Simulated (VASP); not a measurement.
# Pb (Fm-3m) in VASP: notebook, part 2 of 2

VASP 6.6.1. Earlier steps stand in the parts before.

## Step 4: Single point, PBEsol (27.34 Å³/atom)

This run uses another cell than the first one, of 27.34 Å³/atom.

INCAR reads:

```
ALGO     = Normal         # electronic algorithm
EDIFF    = 1E-6           # SCF threshold, eV
ENCUT    = 500            # plane-wave cutoff, eV
GGA      = PS             # functional
GGA_COMPAT= False        
ISIF     = 2              # what is computed and relaxed
ISMEAR   = 0              # smearing method
LASPH    = True           # aspherical terms in the spheres
LCHARG   = False          # write CHGCAR
LREAL    = False          # projectors in reciprocal space
LWAVE    = False          # write WAVECAR
NBANDS   = 13             # bands
NELM     = 120            # most SCF steps
PREC     = Accurate       # precision mode
SIGMA    = 0.1            # smearing width, eV
```

KPOINTS reads:

```
k-points
0
Gamma
  14 14 14
```

POSCAR reads:

```
Pb
1.0
    0.0000000000      2.3910431948      2.3910431948
    2.3910431948      0.0000000000      2.3910431948
    2.3910431948      2.3910431948      0.0000000000
Pb
1
Direct
    0.0000000000      0.0000000000      0.0000000000
```

Potentials or basis: VASP PAW PBE potentials, release 64 (Pb_d).

Started as:

```console
> cat potpaw_PBE.64/Pb_d/POTCAR > POTCAR
> mpirun -np 1 vasp_std > vasp.out
```

OUTCAR:

```text
EDIFF = 1E-6
   ENCUT = 500
   GGA = PS
   ISIF = 2
   ISMEAR = 0
   LASPH = True
   LREAL = False
   NELM = 120
   PREC = Accurate

 ion  position               nearest neighbor table
   1  0.000  0.000  0.000-

  LATTYP: Found a face centered cubic cell.
 ALAT       =     4.7820863896

  Lattice vectors:

 A1 = (   0.0000000000,   2.3910431948,   2.3910431948)
 A2 = (   2.3910431948,   0.0000000000,   2.3910431948)
 A3 = (   2.3910431948,   2.3910431948,   0.0000000000)

Analysis of symmetry for initial positions (statically):
=====================================================================
 Subroutine PRICEL returns:
 Original cell was already a primitive cell.

 Routine SETGRP: Setting up the symmetry group for a
 face centered cubic supercell.

 Subroutine GETGRP returns: Found 48 space group operations
 (whereof 48 operations were pure point group operations)
 out of a pool of 48 trial point group operations.

The static configuration has the point symmetry O_h .

Analysis of symmetry for dynamics (positions and initial velocities):
=====================================================================
 Subroutine PRICEL returns:
 Original cell was already a primitive cell.

 Routine SETGRP: Setting up the symmetry group for a
 face centered cubic supercell.

 Subroutine GETGRP returns: Found 48 space group operations
 (whereof 48 operations were pure point group operations)
 out of a pool of 48 trial point group operations.

The dynamic configuration has the point symmetry O_h .

 Subroutine INISYM returns: Found 48 space group operations
 (whereof 48 operations are pure point group operations),
 and found     1 'primitive' translations

----------------------------------------------------------------------------------------

                                     Primitive cell

  volume of cell :      27.3396

  direct lattice vectors                    reciprocal lattice vectors
     0.000000000  2.391043195  2.391043195    -0.209113746  0.209113746  0.209113746
     2.391043195  0.000000000  2.391043195     0.209113746 -0.209113746  0.209113746
     2.391043195  2.391043195  0.000000000     0.209113746  0.209113746 -0.209113746

  length of vectors
     3.381445714  3.381445714  3.381445714     0.362195633  0.362195633  0.362195633

  position of ions in fractional coordinates (direct lattice)
     0.000000000  0.000000000  0.000000000

  ion indices of the primitive-cell ions
   primitive index   ion index
                 1           1

----------------------------------------------------------------------------------------

 KPOINTS: k-points

Automatic generation of k-mesh.
 Grid dimensions read from file:
 generate k-points for:   14   14   14

 Generating k-lattice:

  Cartesian coordinates                     Fractional coordinates (reciprocal lattice)
    -0.014936696  0.014936696  0.014936696     0.071428571  0.000000000  0.000000000
     0.014936696 -0.014936696  0.014936696     0.000000000  0.071428571  0.000000000
     0.014936696  0.014936696 -0.014936696     0.000000000  0.000000000  0.071428571

  Length of vectors
     0.025871117  0.025871117  0.025871117

  Shift w.r.t. Gamma in fractional coordinates (k-lattice)
     0.000000000  0.000000000  0.000000000

 Subroutine IBZKPT returns following result:
 ===========================================

 Found    104 irreducible k-points:

 Following reciprocal coordinates:
            Coordinates               Weight
  0.000000  0.000000  0.000000      1.000000
  0.071429  0.000000  0.000000      8.000000
  0.142857  0.000000  0.000000      8.000000
  0.214286  0.000000  0.000000      8.000000
  0.285714  0.000000  0.000000      8.000000
  0.357143  0.000000  0.000000      8.000000
[... 16 lines left out ...]
  0.214286  0.142857  0.000000     24.000000
  0.285714  0.142857  0.000000     24.000000
 [... further k-points ...]
   k-points           NKPTS =    104   k-points in BZ     NKDIM =    104   number of bands    NBANDS=     13
   number of dos      NEDOS =    301   number of ions     NIONS =      1
   total plane-waves  NPLWV =  21952
   dimension x,y,z NGX =    28 NGY =   28 NGZ =   28
   dimension x,y,z NGXF=    56 NGYF=   56 NGZF=   56
   ions per type =               1
   NGX,Y,Z   is equivalent  to a cutoff of  13.77, 13.77, 13.77 a.u.
   NGXF,Y,Z  is equivalent  to a cutoff of  27.53, 27.53, 27.53 a.u.
 SYSTEM =  unknown system
   PREC   = accura    normal or accurate (medium, high low for compatibility)
   ISTART =      0    job   : 0-new  1-cont  2-samecut
   ICHARG =      2    charge: 1-file 2-atom 10-const
   ISPIN  =      1    spin polarized calculation?
   LNONCOLLINEAR =      F non collinear calculations
   LSORBIT =      F    spin-orbit coupling
   LASPH  =      T    aspherical Exc in radial PAW
   ENCUT  =  500.0 eV  36.75 Ry    6.06 a.u.   6.17  6.17  6.17*2*pi/ulx,y,z
   NELM   =    120;   NELMIN=  2; NELMDL= -5     # of ELM steps
   EDIFF  = 0.1E-05   stopping-criterion for ELM
   LREAL  =      F    real-space projection
   EDIFFG = 0.1E-04   stopping-criterion for IOM
   NSW    =      0    number of steps for IOM
   IBRION =     -1    ionic relax: 0-MD 1-quasi-New 2-CG
   NFREE  =      0    steps in history (QN), initial steepest desc. (CG)
   ISIF   =      2    stress and relaxation
   ISYM   =      2    0-nonsym 1-usesym 2-fastsym
   POTIM  = 0.5000    time-step for ionic-motion
   TEBEG  =    0.0;   TEEND  =   0.0 temperature during run
   PSTRESS=    0.0 pullay stress
   NELECT =      14.0000    total number of electrons
   NUPDOWN=      -1.0000    fix difference up-down
   EMIN   =  10.00;   EMAX   =-10.00  energy-range for DOS
   EFERMI =   0.00;   METHOD = LEGACY
   ISMEAR =     0;   SIGMA  =   0.10  broadening in eV -4-tet -1-fermi 0-gaus
   EFERMI_NEDOS =   21; number of points for ismear=-14 and -15
   IALGO  =     38    algorithm
   IMIX   =      4    mixing-type and parameters
     AMIX     =   0.40;   BMIX     =  1.00
     AMIX_MAG =   1.60;   BMIX_MAG =  1.00
  volume/ion in A,a.u.               =      27.34       184.50
  Fermi-wavevector in a.u.,A,eV,Ry     =   1.309745  2.475059 23.339870  1.715432
  Thomas-Fermi vector in A             =   2.440323
   LORBIT       =      0    0 simple, 1 ext, 2 COOP (PROOUT), +10 PAW based schemes
   GGA     = PS    functional components
   LHFCALC =     F    Hartree Fock is set to
   AEXX    =    0.0000 exact exchange contribution
   IVDW    =     0    specifies the selected vdW correction
   LEPSILON=     F    determine dielectric tensor
   LRPA    =     F    only Hartree local field effects (RPA)
 non-spin polarized calculation
 Gauss-broadening in eV      SIGMA  =   0.10
  energy-cutoff  :      500.00
  volume of cell :       27.34
 maximum number of plane-waves:       725
 NGX is ok and might be reduce to    28

 number of electron      14.0000002 magnetization

 Free energy of the ion-electron system (eV)
  ---------------------------------------------------
  ext. energy  EPLUGINS =         0.00000000
  ---------------------------------------------------
  free energy    TOTEN  =        -3.95950670 eV

  energy without entropy =       -3.95738033  energy(sigma->0) =       -3.95844352

 E-fermi :   8.3932     XC(G=0): -10.8486

 val. band max:        8.3407884680   @ k =  -0.2857   0.2857   0.0714
 cond. band min:       8.4820371939   @ k =  -0.4286   0.3571   0.1429
 fundamental gap:      0.1412487259
 Fermi energy:         8.3932458950

 k-point     1 :       0.0000    0.0000    0.0000
  band No.  band energies     occupation
      1      -8.7615      2.00000
      2      -8.7615      2.00000
      3      -8.7615      2.00000
      4      -8.5673      2.00000
      5      -8.5673      2.00000
      6      -4.2015      2.00000
      7      16.5696      0.00000
      8      16.5696      0.00000
      9      16.5696      0.00000
     10      18.1258      0.00000
     11      20.9689      0.00000
     12      21.6037      0.00000
     13      21.6037      0.00000
[... 353 lines left out ...]
 k-point    24 :       0.2857    0.1429    0.0000
  band No.  band energies     occupation
      1      -8.8228      2.00000
      2      -8.6848      2.00000
      3      -8.6447      2.00000
      4      -8.5912      2.00000
      5      -8.4745      2.00000
      6      -2.5907      2.00000
      7       9.8197      0.00000
      8      13.5006      0.00000
      9      13.9028      0.00000
     10      17.0083      0.00000
     11      18.8331      0.00000
     12      23.1201      0.00000
     13      23.3458      0.00000

 [... further k-points ...]
[... 5 lines left out ...]
  --------------------------------------------------------------------------------------
  -------------------------------------------------------------------------------------
  Total        0.9636681      0.9636681      0.9636681      0.0000000      0.0000000     -0.0000000
  in kB       56.4736427     56.4736427     56.4736427      0.0000000      0.0000000     -0.0000000
  external PRESSURE =      56.4736427 kB  Pullay stress =       0.0000000 kB

 VOLUME and BASIS-vectors are now :
 -----------------------------------------------------------------------------
  energy-cutoff  :      500.00
  volume of cell :       27.34
      direct lattice vectors                 reciprocal lattice vectors
     0.000000000  2.391043195  2.391043195    -0.209113746  0.209113746  0.209113746
     2.391043195  0.000000000  2.391043195     0.209113746 -0.209113746  0.209113746
     2.391043195  2.391043195  0.000000000     0.209113746  0.209113746 -0.209113746

 POSITION                                       TOTAL-FORCE (eV/Angst)
 -----------------------------------------------------------------------------------
      0.00000      0.00000      0.00000         0.000000     -0.000000      0.000000
 -----------------------------------------------------------------------------------
    total drift:                               -0.000000     -0.000000     -0.000000

  FREE ENERGIE OF THE ION-ELECTRON SYSTEM (eV)
  ---------------------------------------------------
  free  energy   TOTEN  =        -3.9595067024 eV

  energy  without entropy=       -3.9573803277  energy(sigma->0) =       -3.95844352
```

Run time: 31 s. Hardware: 1 thread of Intel Xeon (Emerald Rapids), shared host; peak memory 0.18 GiB.

Results:

```yaml
Free_energy: -3.9595 eV
Pressure: 5.6 GPa
Band_gap_on_the_k_mesh: zero (bands 7 and 8 overlap by 10.03 eV)
```

Levels at points of the mesh, in eV from the Fermi level:
```tsv
k point	band 3	band 4	band 5	band 6	band 7	band 8	band 9	band 10	band 11	band 12
(0.00, 0.00, 0.00)	-17.15	-16.96	-16.96	-12.59	8.18	8.18	8.18	9.73	12.58	13.21
(0.50, 0.00, 0.00)	-17.14	-16.78	-16.78	-8.31	-4.84	6.09	6.09	9.20	10.38	11.78
(0.50, 0.50, 0.00)	-16.79	-16.73	-16.73	-6.64	-3.79	2.07	2.07	5.63	6.93	18.77
```

Caveat: the cell stands under pressure; the PAW data sets were made with another functional, which shifts forces and pressure a little; spin-orbit coupling is left out, which moves the levels of the heavy elements.

## Step 5: Summary

```tsv
cell	gap on the mesh (eV)	pressure (GPa)
a = 3.489 Å, angles 60.0°, 1 atom	none	-0.1
a = 3.454 Å, angles 60.0°, 1 atom	none	1.5
a = 3.381 Å, angles 60.0°, 1 atom	none	5.6
```

Alike in all rows: task single point; level PBEsol; potentials or basis VASP PAW PBE potentials, release 64 (Pb_d); no spin polarisation; k mesh 14 × 14 × 14; cutoff (eV) 500; smearing gaussian 0.1 eV.

Caveats: the PAW data sets were made with another functional, which shifts forces and pressure a little; spin-orbit coupling is left out, which moves the levels of the heavy elements; the cell stands under pressure (at least some runs).

Total energies depend on the potentials used, so only differences within one code and one set of settings carry meaning.

The gap in the log of VASP goes by the Fermi energy; the results here count the filled bands.